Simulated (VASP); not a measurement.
# LiF (Fm-3m) in VASP: vibrations by perturbation theory with LDA

Aim: the vibrations by perturbation theory of LiF with LDA.

Program: VASP 6.6.1. These are calculated values, not measurements. Logs are shortened: lines on timing, memory, paths and dates and some standing lists are left out, and cuts for length are marked.

**1. The cell of the first run**

Symmetry: Fm-3m, No. 225, cubic system. Conventional cell: a = 3.909 Å, b = 3.909 Å, c = 3.909 Å, α = 90.00°, β = 90.00°, γ = 90.00°. Within 2.6 Å of Li (site symmetry m-3m) lie 6 F at 1.95 Å. Within 2.6 Å of F (site symmetry m-3m) lie 6 Li at 1.95 Å.

**2. Vibrations by perturbation theory, LDA**

File INCAR:

```
SYSTEM = LiF
PREC = Accurate
ENCUT = 750
EDIFF = 1E-8
ISMEAR = 0
SIGMA = 0.01
LREAL = .False.
LASPH = .True.
NELM = 120
ALGO = Normal
ISIF = 2
LWAVE = .False.
LCHARG = .False.
NBANDS = 12
IBRION = 8
NSW = 1
LEPSILON = .True.
GGA_COMPAT = .False.
```

File KPOINTS:

```
Automatic mesh
0
Gamma
  10 10 10
  0 0 0
```

File POSCAR:

```
LiF
1.0
    0.0000000000      1.9544544181      1.9544544181
    1.9544544181      0.0000000000      1.9544544181
    1.9544544181      1.9544544181      0.0000000000
Li F
1 1
Direct
    0.0000000000      0.0000000000      0.0000000000
    0.5000000000      0.5000000000      0.5000000000
```

Potentials or basis: VASP PAW LDA potentials, release 64 (Li_sv, F).

Launch:

```console
> cat potpaw_LDA.64/Li_sv/POTCAR potpaw_LDA.64/F/POTCAR > POTCAR
> mpirun -np 1 vasp_std > vasp.out
```

OUTCAR:

```text
SYSTEM = LiF
   PREC = Accurate
   ENCUT = 750
   EDIFF = 1E-8
   ISMEAR = 0
   LREAL = .False.
   LASPH = .True.
   NELM = 120
   ISIF = 2
   IBRION = 8
   NSW = 1
   LEPSILON = .True.

 ion  position               nearest neighbor table
   1  0.000  0.000  0.000-   2 1.95   2 1.95   2 1.95   2 1.95   2 1.95   2 1.95
   2  0.500  0.500  0.500-   1 1.95   1 1.95   1 1.95   1 1.95   1 1.95   1 1.95

  LATTYP: Found a face centered cubic cell.
 ALAT       =     3.9089088362

  Lattice vectors:

 A1 = (   0.0000000000,   1.9544544181,   1.9544544181)
 A2 = (   1.9544544181,   0.0000000000,   1.9544544181)
 A3 = (   1.9544544181,   1.9544544181,   0.0000000000)

Analysis of symmetry for initial positions (statically):
=====================================================================
 Subroutine PRICEL returns:
 Original cell was already a primitive cell.

 Routine SETGRP: Setting up the symmetry group for a
 face centered cubic supercell.

 Subroutine GETGRP returns: Found 48 space group operations
 (whereof 48 operations were pure point group operations)
 out of a pool of 48 trial point group operations.

The static configuration has the point symmetry O_h .

Analysis of symmetry for dynamics (positions and initial velocities):
=====================================================================
 Subroutine PRICEL returns:
 Original cell was already a primitive cell.

 Routine SETGRP: Setting up the symmetry group for a
 face centered cubic supercell.

 Subroutine GETGRP returns: Found 48 space group operations
 (whereof 48 operations were pure point group operations)
 out of a pool of 48 trial point group operations.

The dynamic configuration has the point symmetry O_h .

 Subroutine INISYM returns: Found 48 space group operations
 (whereof 48 operations are pure point group operations),
 and found     1 'primitive' translations

----------------------------------------------------------------------------------------

                                     Primitive cell

  volume of cell :      14.9316

  direct lattice vectors                    reciprocal lattice vectors
     0.000000000  1.954454418  1.954454418    -0.255825869  0.255825869  0.255825869
     1.954454418  0.000000000  1.954454418     0.255825869 -0.255825869  0.255825869
     1.954454418  1.954454418  0.000000000     0.255825869  0.255825869 -0.255825869

  length of vectors
     2.764015945  2.764015945  2.764015945     0.443103403  0.443103403  0.443103403

  position of ions in fractional coordinates (direct lattice)
     0.000000000  0.000000000  0.000000000
     0.500000000  0.500000000  0.500000000

  ion indices of the primitive-cell ions
   primitive index   ion index
                 1           1
                 2           2

----------------------------------------------------------------------------------------

 KPOINTS: Automatic mesh

Automatic generation of k-mesh.
 Grid dimensions read from file:
 generate k-points for:   10   10   10

 Generating k-lattice:

  Cartesian coordinates                     Fractional coordinates (reciprocal lattice)
    -0.025582587  0.025582587  0.025582587     0.100000000  0.000000000  0.000000000
     0.025582587 -0.025582587  0.025582587     0.000000000  0.100000000  0.000000000
     0.025582587  0.025582587 -0.025582587     0.000000000  0.000000000  0.100000000

  Length of vectors
     0.044310340  0.044310340  0.044310340

  Shift w.r.t. Gamma in fractional coordinates (k-lattice)
     0.000000000  0.000000000  0.000000000

 Subroutine IBZKPT returns following result:
 ===========================================

 Found     47 irreducible k-points:

[... 469 lines left out ...]
  energy-cutoff  :      750.00
  volume of cell :       14.93
      direct lattice vectors                 reciprocal lattice vectors
     0.000000000  1.954454418  1.954454418    -0.255825869  0.255825869  0.255825869
     1.954454418  0.000000000  1.954454418     0.255825869 -0.255825869  0.255825869
     1.954454418  1.954454418  0.000000000     0.255825869  0.255825869 -0.255825869

 POSITION                                       TOTAL-FORCE (eV/Angst)
 -----------------------------------------------------------------------------------
      0.00000      0.00000      0.00000         0.000000      0.000000     -0.000000
      1.95445      1.95445      1.95445         0.000000     -0.000000      0.000000
 -----------------------------------------------------------------------------------
    total drift:                                0.000000      0.000000      0.000000

  FREE ENERGIE OF THE ION-ELECTRON SYSTEM (eV)
  ---------------------------------------------------
  free  energy   TOTEN  =       -10.5067788908 eV

  energy  without entropy=      -10.5067788908  energy(sigma->0) =      -10.50677889

 HEAD OF MICROSCOPIC STATIC DIELECTRIC TENSOR (INDEPENDENT PARTICLE, excluding Hartree and local field effects)
 ------------------------------------------------------
           2.158286    -0.000000     0.000000
           0.000000     2.158286    -0.000000
           0.000000     0.000000     2.158286
 ------------------------------------------------------

 Free energy of the ion-electron system (eV)
  ---------------------------------------------------
  ---------------------------------------------------
  free energy    TOTEN  =        -0.04899414 eV

  energy without entropy =       -0.04899414

------------------------ aborting loop because EDIFF is reached ----------------------------------------

--------------------------------------- Ionic step        2  -------------------------------------------

------------------------ aborting loop because EDIFF is reached ----------------------------------------

--------------------------------------- Ionic step        3  -------------------------------------------

------------------------ aborting loop because EDIFF is reached ----------------------------------------

 PIEZOELECTRIC TENSOR FIELD DIRECTION 3  (e Angst)
 -----------------------------------------------------------------------------
    -0.00019  0.00000 -0.00000           ( -0.00001  0.00000 -0.00000)
     0.00000 -0.00019 -0.00000           (  0.00000 -0.00001  0.00000)
    -0.00000 -0.00000 -0.00004           ( -0.00000  0.00000 -0.00001)

 PIEZOELECTRIC TENSOR FIELD DIRECTION 3  (C/m^2)
 -----------------------------------------------------------------------------
    -0.00020  0.00000 -0.00000
     0.00000 -0.00020 -0.00000
    -0.00000 -0.00000 -0.00005

--------------------------------------- Ionic step        4  -------------------------------------------

------------------------ aborting loop because EDIFF is reached ----------------------------------------

[... ionic steps 5 to 6 ...]

--------------------------------------- Ionic step        7  -------------------------------------------

 Free energy of the ion-electron system (eV)
  ---------------------------------------------------
  ---------------------------------------------------
  free energy    TOTEN  =        -0.51091724 eV

  energy without entropy =       -0.51091724

------------------------ aborting loop because EDIFF is reached ----------------------------------------

 INTERNAL STRAIN TENSOR  FOR ION    2  DIRECTION 1   (eV/Angst):
 -----------------------------------------------------------------------------
     0.00661  0.00000 -0.00000
     0.00000  0.00545 -0.00000
    -0.00000 -0.00000  0.00545

 MACROSCOPIC STATIC DIELECTRIC TENSOR (including local field effects in DFT)
 ------------------------------------------------------
           2.111268     0.000000    -0.000000
           0.000000     2.111268     0.000000
           0.000000     0.000000     2.111268
 ------------------------------------------------------

 PIEZOELECTRIC TENSOR (including local field effects)  for field in x, y, z        (e  Angst)
          XX          YY          ZZ          XY          YZ          ZX
  --------------------------------------------------------------------------------
  x     0.00000     0.00000     0.00000     0.00000     0.00000     0.00000
  y     0.00000     0.00000     0.00000     0.00000     0.00000     0.00000
  z     0.00000     0.00000     0.00000     0.00000     0.00000     0.00000

 PIEZOELECTRIC TENSOR (including local field effects)  for field in x, y, z        (C/m^2)
          XX          YY          ZZ          XY          YZ          ZX
  --------------------------------------------------------------------------------
  x     0.00000     0.00000     0.00000     0.00000     0.00000     0.00000
  y     0.00000     0.00000     0.00000     0.00000     0.00000     0.00000
  z     0.00000     0.00000     0.00000     0.00000     0.00000     0.00000

 BORN EFFECTIVE CHARGES (including local field effects) (in |e|, cummulative output)
 ---------------------------------------------------------------------------------
 ion    1
    1     1.03813     0.00000    -0.00000
    2     0.00000     1.03813    -0.00000
    3    -0.00000     0.00000     1.03813
 ion    2
    1    -1.03813    -0.00000     0.00000
    2    -0.00000    -1.03813     0.00000
    3     0.00000    -0.00000    -1.03813

 INTERNAL STRAIN TENSOR FOR ION    2 for displacements in x,y,z  (eV/Angst):
          X           Y           Z          XY          YZ          ZX
  --------------------------------------------------------------------------------
  x     0.00000     0.00000     0.00000     0.00000     0.00000     0.00000
  y     0.00000     0.00000     0.00000     0.00000     0.00000     0.00000
  z     0.00000     0.00000     0.00000     0.00000     0.00000     0.00000

 SECOND DERIVATIVES (NOT SYMMETRIZED)
 ------------------------------------
               1X          1Y          1Z          2X          2Y          2Z
  1X    -2.224308    0.000000    0.000000    2.224308    0.000000    0.000000
  1Y     0.000000   -2.224308    0.000000    0.000000    2.224308    0.000000
  1Z     0.000000    0.000000   -2.224308    0.000000    0.000000    2.224308
  2X     2.206152    0.000000    0.000000   -2.206152    0.000000    0.000000
  2Y     0.000000    2.206152    0.000000    0.000000   -2.206152    0.000000
  2Z     0.000000    0.000000    2.206152    0.000000    0.000000   -2.206152

 Eigenvectors and eigenvalues of the dynamical matrix
 ----------------------------------------------------

   1 f  =   10.292269 THz    64.668236 2PiTHz  343.313152 cm-1    42.565387 meV
             X         Y         Z           dx          dy          dz
      0.000000  0.000000  0.000000     0.000000    0.855615    0.000000
      1.954454  1.954454  1.954454     0.000000   -0.517613    0.000000
[... 21 lines left out ...]
   6 f/i=    0.018680 THz     0.117369 2PiTHz    0.623095 cm-1     0.077254 meV
             X         Y         Z           dx          dy          dz
      0.000000  0.000000  0.000000     0.000000    0.000000   -0.517613
      1.954454  1.954454  1.954454     0.000000    0.000000   -0.855615

--------------------------------------------------------------------------------------------------------

 MACROSCOPIC STATIC DIELECTRIC TENSOR IONIC CONTRIBUTION
 ------------------------------------------------------
           5.895736     0.000000    -0.000000
           0.000000     5.895736    -0.000000
          -0.000000    -0.000000     5.895736
 ------------------------------------------------------

 ELASTIC MODULI CONTR FROM IONIC RELAXATION (kBar)
 Direction    XX          YY          ZZ          XY          YZ          ZX
 --------------------------------------------------------------------------------
 XX           0.0000      0.0000      0.0000      0.0000      0.0000      0.0000
 YY           0.0000      0.0000      0.0000      0.0000      0.0000      0.0000
 ZZ           0.0000      0.0000      0.0000      0.0000      0.0000      0.0000
 XY           0.0000      0.0000      0.0000      0.0000      0.0000      0.0000
 YZ           0.0000      0.0000      0.0000      0.0000      0.0000      0.0000
 ZX           0.0000      0.0000      0.0000      0.0000      0.0000      0.0000
 --------------------------------------------------------------------------------

 PIEZOELECTRIC TENSOR IONIC CONTR  for field in x, y, z        (C/m^2)
          XX          YY          ZZ          XY          YZ          ZX
  --------------------------------------------------------------------------------
  x     0.00000     0.00000     0.00000     0.00000     0.00000     0.00000
  y     0.00000     0.00000     0.00000     0.00000     0.00000     0.00000
  z     0.00000     0.00000     0.00000     0.00000     0.00000     0.00000
```

Run time: 6.5 min. Hardware: 1 thread of Intel Xeon 8481C, shared host; peak memory 0.21 GiB.

What came out:

| Quantity | Value |
| --- | --- |
| Electronic dielectric tensor (diagonal) | 2.11 |
| Born charges (mean of the diagonal) | Li +1.04; F -1.04 e |
| Highest phonon frequency at Γ, LO-TO splitting left out | 343 cm⁻¹ |

Phonon frequencies in cm⁻¹ (negative: imaginary):
```tsv
q point	frequencies
(0.000, 0.000, 0.000)	-1 -1 -1 343 343 343
```

Electronic dielectric tensor:
```
2.11 0.00 0.00
0.00 2.11 0.00
0.00 0.00 2.11
```

Born effective charge tensors (e):
atom 1, Li
```
1.04 0.00 0.00
0.00 1.04 0.00
0.00 0.00 1.04
```
atom 2, F
```
-1.04  0.00  0.00
 0.00 -1.04  0.00
 0.00  0.00 -1.04
```
